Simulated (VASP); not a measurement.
# CaO (Fm-3m) in VASP: notebook

CaO is run at these levels: LDA; tasks: single point, relaxation of cell and atoms.

Program: VASP 6.6.1. These are calculated values, not measurements. Logs are shortened: lines on timing, memory, paths and dates and some standing lists are left out, and cuts for length are marked.

**1. The cell of the first run**

Symmetry: Fm-3m, No. 225, cubic system. The conventional cell has a = 4.708 Å, b = 4.708 Å, c = 4.708 Å, α = 90.00°, β = 90.00°, γ = 90.00°. Ca (site symmetry m-3m) has 6 O at 2.35 Å within 3.1 Å. Within 3.1 Å of O (site symmetry m-3m) lie 6 Ca at 2.35 Å.

**2. Single point, LDA**

INCAR

```
SYSTEM = CaO
PREC = Accurate
ENCUT = 600
EDIFF = 1E-6
ISMEAR = 0
SIGMA = 0.02
LREAL = .FALSE.
LASPH = .TRUE.
NELM = 120
ALGO = Normal
ISIF = 2
LWAVE = .FALSE.
LCHARG = .FALSE.
GGA = CA
NBANDS = 15
GGA_COMPAT = .FALSE.
```

KPOINTS

```
regular mesh
0
G
  8 8 8
  0 0 0
```

POSCAR

```
CaO
1.0
    0.0000000000      2.3539509263      2.3539509263
    2.3539509263      0.0000000000      2.3539509263
    2.3539509263      2.3539509263      0.0000000000
Ca O
1 1
Direct
    0.0000000000      0.0000000000      0.0000000000
    0.5000000000      0.5000000000      0.5000000000
```

Potentials or basis: VASP PAW LDA potentials, release 64 (Ca_sv, O).

The run is started by

```bash
cat potpaw_LDA.64/Ca_sv/POTCAR potpaw_LDA.64/O/POTCAR > POTCAR
mpirun -np 1 vasp_std > vasp.out
```

OUTCAR:

```text
SYSTEM = CaO
   PREC = Accurate
   ENCUT = 600
   EDIFF = 1E-6
   ISMEAR = 0
   LREAL = .FALSE.
   LASPH = .TRUE.
   NELM = 120
   ISIF = 2
   GGA = CA

 ion  position               nearest neighbor table
   1  0.000  0.000  0.000-   2 2.35   2 2.35   2 2.35   2 2.35   2 2.35   2 2.35
   2  0.500  0.500  0.500-   1 2.35   1 2.35   1 2.35   1 2.35   1 2.35   1 2.35

  LATTYP: Found a face centered cubic cell.
 ALAT       =     4.7079018526

  Lattice vectors:

 A1 = (   0.0000000000,   2.3539509263,   2.3539509263)
 A2 = (   2.3539509263,   0.0000000000,   2.3539509263)
 A3 = (   2.3539509263,   2.3539509263,   0.0000000000)

Analysis of symmetry for initial positions (statically):
=====================================================================
 Subroutine PRICEL returns:
 Original cell was already a primitive cell.

 Routine SETGRP: Setting up the symmetry group for a
 face centered cubic supercell.

 Subroutine GETGRP returns: Found 48 space group operations
 (whereof 48 operations were pure point group operations)
 out of a pool of 48 trial point group operations.

The static configuration has the point symmetry O_h .

Analysis of symmetry for dynamics (positions and initial velocities):
=====================================================================
 Subroutine PRICEL returns:
 Original cell was already a primitive cell.

 Routine SETGRP: Setting up the symmetry group for a
 face centered cubic supercell.

 Subroutine GETGRP returns: Found 48 space group operations
 (whereof 48 operations were pure point group operations)
 out of a pool of 48 trial point group operations.

The dynamic configuration has the point symmetry O_h .

 Subroutine INISYM returns: Found 48 space group operations
 (whereof 48 operations are pure point group operations),
 and found     1 'primitive' translations

----------------------------------------------------------------------------------------

                                     Primitive cell

  volume of cell :      26.0869

  direct lattice vectors                    reciprocal lattice vectors
     0.000000000  2.353950926  2.353950926    -0.212408846  0.212408846  0.212408846
     2.353950926  0.000000000  2.353950926     0.212408846 -0.212408846  0.212408846
     2.353950926  2.353950926  0.000000000     0.212408846  0.212408846 -0.212408846

  length of vectors
     3.328989325  3.328989325  3.328989325     0.367902913  0.367902913  0.367902913

  position of ions in fractional coordinates (direct lattice)
     0.000000000  0.000000000  0.000000000
     0.500000000  0.500000000  0.500000000

  ion indices of the primitive-cell ions
   primitive index   ion index
                 1           1
                 2           2

----------------------------------------------------------------------------------------
[... 87 lines left out ...]
   IALGO  =     38    algorithm
   IMIX   =      4    mixing-type and parameters
     AMIX     =   0.40;   BMIX     =  1.00
     AMIX_MAG =   1.60;   BMIX_MAG =  1.00
  volume/ion in A,a.u.               =      13.04        88.02
  Fermi-wavevector in a.u.,A,eV,Ry     =   1.390937  2.628490 26.323265  1.934705
  Thomas-Fermi vector in A             =   2.514824
   LORBIT       =      0    0 simple, 1 ext, 2 COOP (PROOUT), +10 PAW based schemes
   GGA     = CA    functional components
   LHFCALC =     F    Hartree Fock is set to
   AEXX    =    0.0000 exact exchange contribution
   IVDW    =     0    specifies the selected vdW correction
   LEPSILON=     F    determine dielectric tensor
   LRPA    =     F    only Hartree local field effects (RPA)
 non-spin polarized calculation
 Gauss-broadening in eV      SIGMA  =   0.02
  energy-cutoff  :      600.00
  volume of cell :       26.09
 maximum number of plane-waves:       893
   NGX = 13   NGY = 13   NGZ = 13

 number of electron      15.9999999 magnetization

 Free energy of the ion-electron system (eV)
  ---------------------------------------------------
  ext. energy  EPLUGINS =         0.00000000
  ---------------------------------------------------
  free energy    TOTEN  =       -14.22306093 eV

  energy without entropy =      -14.22306093  energy(sigma->0) =      -14.22306093

 E-fermi :   2.6044     XC(G=0): -11.3376

 val. band max:        2.3847756147   @ k =   0.0000   0.0000   0.0000
 cond. band min:       5.8050085850   @ k =   0.5000   0.5000   0.0000
 fundamental gap:      3.4202329703
 Fermi energy:         2.6043679128

 k-point     1 :       0.0000    0.0000    0.0000
  band No.  band energies     occupation
      1     -34.4380      2.00000
      2     -15.4307      2.00000
      3     -15.4307      2.00000
      4     -15.4307      2.00000
      5     -12.9454      2.00000
      6       2.3848      2.00000
      7       2.3848      2.00000
      8       2.3848      2.00000
      9       7.4681      0.00000
     10       8.6339      0.00000
     11       8.6339      0.00000
     12       8.6339      0.00000
     13      10.3097      0.00000
     14      10.3097      0.00000
[... 401 lines left out ...]
      2     -16.6171      2.00000
      3     -15.7436      2.00000
      4     -15.5935      2.00000
      5     -11.7753      2.00000
      6       0.1829      2.00000
      7       1.1747      2.00000
      8       1.2155      2.00000
      9       9.2655      0.00000
     10       9.3357      0.00000
     11      11.4687      0.00000
     12      11.7759      0.00000
     13      13.1008      0.00000
     14      14.8169      0.00000
     15      16.8712      0.00000

 [... further k-points ...]

------------------------ aborting loop because EDIFF is reached ----------------------------------------

  FORCE on cell =-STRESS in cart. coord.  units (eV):
  Direction    XX          YY          ZZ          XY          YZ          ZX
  --------------------------------------------------------------------------------------
  -------------------------------------------------------------------------------------
  Total        0.1371689      0.1371689      0.1371689     -0.0000000      0.0000000     -0.0000000
  in kB        8.4244975      8.4244975      8.4244975     -0.0000000      0.0000000     -0.0000000
  external PRESSURE =       8.4244975 kB  Pullay stress =       0.0000000 kB

 VOLUME and BASIS-vectors are now :
 -----------------------------------------------------------------------------
  energy-cutoff  :      600.00
  volume of cell :       26.09
      direct lattice vectors                 reciprocal lattice vectors
     0.000000000  2.353950926  2.353950926    -0.212408846  0.212408846  0.212408846
     2.353950926  0.000000000  2.353950926     0.212408846 -0.212408846  0.212408846
     2.353950926  2.353950926  0.000000000     0.212408846  0.212408846 -0.212408846

 POSITION                                       TOTAL-FORCE (eV/Angst)
 -----------------------------------------------------------------------------------
      0.00000      0.00000      0.00000        -0.000000     -0.000000     -0.000000
      2.35395      2.35395      2.35395         0.000000      0.000000      0.000000
 -----------------------------------------------------------------------------------
    total drift:                                0.000000      0.000000      0.000000

  FREE ENERGIE OF THE ION-ELECTRON SYSTEM (eV)
  ---------------------------------------------------
  free  energy   TOTEN  =       -14.2230609325 eV

  energy  without entropy=      -14.2230609325  energy(sigma->0) =      -14.22306093
```

OSZICAR:

```text
N       E                     dE             d eps       ncg     rms          rms(c)
DAV:   1     0.128037462981E+03    0.12804E+03   -0.89709E+03   870   0.122E+03
DAV:   2    -0.106691631295E+02   -0.13871E+03   -0.12810E+03  1073   0.307E+02
DAV:   3    -0.158020125170E+02   -0.51328E+01   -0.50933E+01  1024   0.606E+01
DAV:   4    -0.159384319526E+02   -0.13642E+00   -0.13635E+00  1218   0.885E+00
DAV:   5    -0.159397104401E+02   -0.12785E-02   -0.12785E-02  1004   0.858E-01    0.846E+00
DAV:   6    -0.143661682368E+02    0.15735E+01   -0.46991E+00   955   0.218E+01    0.358E+00
DAV:   7    -0.142584339494E+02    0.10773E+00   -0.39475E-01  1010   0.678E+00    0.179E+00
DAV:   8    -0.142239446147E+02    0.34489E-01   -0.77841E-02  1101   0.288E+00    0.364E-01
DAV:   9    -0.142229527512E+02    0.99186E-03   -0.40072E-03   955   0.513E-01    0.929E-02
DAV:  10    -0.142230733443E+02   -0.12059E-03   -0.24530E-04  1198   0.145E-01    0.279E-02
DAV:  11    -0.142230620445E+02    0.11300E-04   -0.19156E-05  1130   0.525E-02    0.917E-03
DAV:  12    -0.142230610206E+02    0.10239E-05   -0.37549E-06  1024   0.225E-02    0.266E-03
DAV:  13    -0.142230609325E+02    0.88107E-07   -0.29184E-07   554   0.586E-03
   1 F= -.14223061E+02 E0= -.14223061E+02  d E =-.291902E-56
```

Wall time 21 s (1 thread of Intel Xeon 8481C, shared host); peak memory 0.15 GiB.

What came out:

| Property | Result |
| --- | --- |
| Free energy | -14.2231 eV |
| Pressure | 0.8 GPa |
| Band gap on the k mesh | 3.42 eV (least direct gap 3.78 eV) |

Levels at points of the mesh, in eV from the valence-band top:
```tsv
k point	band 4	band 5	band 6	band 7	band 8	band 9	band 10	band 11	band 12	band 13
(0.00, 0.00, 0.00)	-17.82	-15.33	0.00	0.00	0.00	5.08	6.25	6.25	6.25	7.92
(0.50, 0.00, 0.00)	-17.88	-13.79	-2.86	-1.36	-1.36	7.24	8.64	8.64	8.79	10.96
(0.50, 0.50, 0.00)	-18.11	-15.09	-1.27	-0.36	-0.36	3.42	8.49	9.23	9.96	9.96
```

**3. Relaxation of cell and atoms, LDA**

This run uses another cell than the first one, of 13.94 Å³/atom.

INCAR

```
PREC     = Accurate       # precision mode
ENCUT    = 600            # plane-wave cutoff, eV
EDIFF    = 1E-7           # SCF threshold, eV
ISMEAR   = 0              # smearing method
SIGMA    = 0.02           # smearing width, eV
LREAL    = F              # projectors in reciprocal space
LASPH    = T              # aspherical terms in the spheres
NELM     = 120            # most SCF steps
ALGO     = Normal         # electronic algorithm
ISIF     = 3              # what is computed and relaxed
LWAVE    = F              # write WAVECAR
LCHARG   = F              # write CHGCAR
IBRION   = 2              # ionic algorithm
NSW      = 100            # ionic steps
EDIFFG   = -0.002         # ionic threshold
GGA_COMPAT= F            
NELMIN   = 4
```

KPOINTS

```
Automatic mesh
0
Gamma
  8 8 8
```

POSCAR

```
CaO
1.0
    0.0000000000      2.4065000000      2.4065000000
    2.4065000000      0.0000000000      2.4065000000
    2.4065000000      2.4065000000      0.0000000000
Ca O
1 1
Direct
    0.0000000000      0.0000000000      0.0000000000
    0.5000000000      0.5000000000      0.5000000000
```

Potentials or basis: VASP PAW LDA potentials, release 64 (Ca_sv, O).

The run is started by

```bash
cat potpaw_LDA.64/Ca_sv/POTCAR potpaw_LDA.64/O/POTCAR > POTCAR
mpirun -np 1 vasp_std > vasp.out
```

Wall time 31 s (1 thread of Intel Xeon 8481C, shared host); peak memory 0.16 GiB.

Results (log left out):

- Free energy: -14.2267 eV
- Relaxed volume: 13.12 Å³/atom
- Relaxed cell: a = 3.336 Å, b = 3.336 Å, c = 3.336 Å, α = 60.00°, β = 60.00°, γ = 60.00°
- Space group after relaxing (to 0.1 Å): Fm-3m (No. 225)
- Energy gained by relaxing: 18.1 meV/atom
- Ionic steps: 3
- Pressure after relaxing: 0.0 GPa
- Band gap on the k mesh: 3.43 eV (least direct gap 3.79 eV)

Step by step:
| step | energy change (eV) | largest force (eV/Å) | pressure (GPa) | volume (Å³) |
| --- | --- | --- | --- | --- |
| 1 | 0.0000 | 0.0000 | -6.76 | 27.87 |
| 2 | -0.0288 | 0.0000 | 3.58 | 25.57 |
| 3 | -0.0363 | 0.0000 | 0.00 | 26.25 |

Final structure:
```cif
data_structure
_symmetry_space_group_name_H-M 'P 1'
_symmetry_Int_Tables_number 1
_cell_length_a 3.3358
_cell_length_b 3.3358
_cell_length_c 3.3358
_cell_angle_alpha 60.000
_cell_angle_beta 60.000
_cell_angle_gamma 60.000
_cell_volume 26.25
loop_
_atom_site_label
_atom_site_type_symbol
_atom_site_fract_x
_atom_site_fract_y
_atom_site_fract_z
_atom_site_occupancy
Ca1 Ca 0.00000 0.00000 0.00000 1
O1 O 0.50000 0.50000 0.50000 1
```

Levels at points of the mesh, in eV from the valence-band top:
| k point | band 5 | band 6 | band 7 | band 8 | band 9 | band 10 | band 11 | band 12 |
| --- | --- | --- | --- | --- | --- | --- | --- | --- |
| (0.00, 0.00, 0.00) | -15.32 | 0.00 | 0.00 | 0.00 | 5.03 | 6.24 | 6.24 | 6.24 |
| (0.50, 0.00, 0.00) | -13.81 | -2.85 | -1.35 | -1.35 | 7.22 | 8.61 | 8.61 | 8.74 |
| (0.50, 0.50, 0.00) | -15.07 | -1.27 | -0.36 | -0.36 | 3.43 | 8.44 | 9.20 | 9.92 |

A k mesh can miss the band edges. A hybrid or GW would open this gap; LDA tends to underestimate it.
